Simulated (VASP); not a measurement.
Wanted: the native input for a VASP 6.6.1 run.

```
Task                   : single point
Functional             : PBE
Potentials or basis    : VASP PAW PBE potentials, release 64 (Al, H)
Cutoff                 : 400 eV
k mesh                 : 9 × 7 × 1
Occupations            : gaussian, width 0.1 eV
Spin                   : no spin polarisation
Dipole correction      : yes
Further INCAR settings : ALGO = Normal; EDIFF = 1e-06; NBANDS = 14; NELMDL = -8
```

The structure of Al4H lies in POSCAR:

```
Al4H
1.0
    2.8567582918      0.0000000000      0.0000000000
    0.0000000000      4.0400663207      0.0000000000
    0.0000000000      0.0000000000     19.7432786849
Al H
4 1
Direct
    0.5000000000      0.5000000000      0.2026005946
    0.0000000000      0.0000000000      0.2749482107
    0.5000000000      0.5000000000      0.3495466413
    0.0000000000      0.0000000000      0.4175232907
    0.3333333333      0.1000000000      0.4824524040
```

One way to write it, as run:

INCAR

```
ALGO = Normal
DIPOL = 0.5 0.5 0.345
EDIFF = 1E-6
ENCUT = 400
GGA = PE
GGA_COMPAT = F
IDIPOL = 3
ISIF = 2
ISMEAR = 0
LASPH = T
LCHARG = F
LDIPOL = T
LREAL = F
LWAVE = F
NBANDS = 14
NELM = 120
NELMDL = -8
PREC = Accurate
SIGMA = 0.1
```

KPOINTS

```
k-points
0
Gamma
  9 7 1
```

Potentials or basis: VASP PAW PBE potentials, release 64 (Al, H).

Run with:

```console
$ cat potpaw_PBE.64/Al/POTCAR potpaw_PBE.64/H/POTCAR > POTCAR
$ mpirun -np 1 vasp_std > vasp.out
```

It gave:

| Property | Result |
| --- | --- |
| Largest force | 0.443 eV/Å |
| Band gap on the k mesh | zero (an odd number of electrons rules out a gap without spin polarisation) |

Wall time 2.4 min on 1 thread of Intel(R) Xeon(R) Processor (Emerald Rapids) (shared host), peak memory 0.28 GiB.
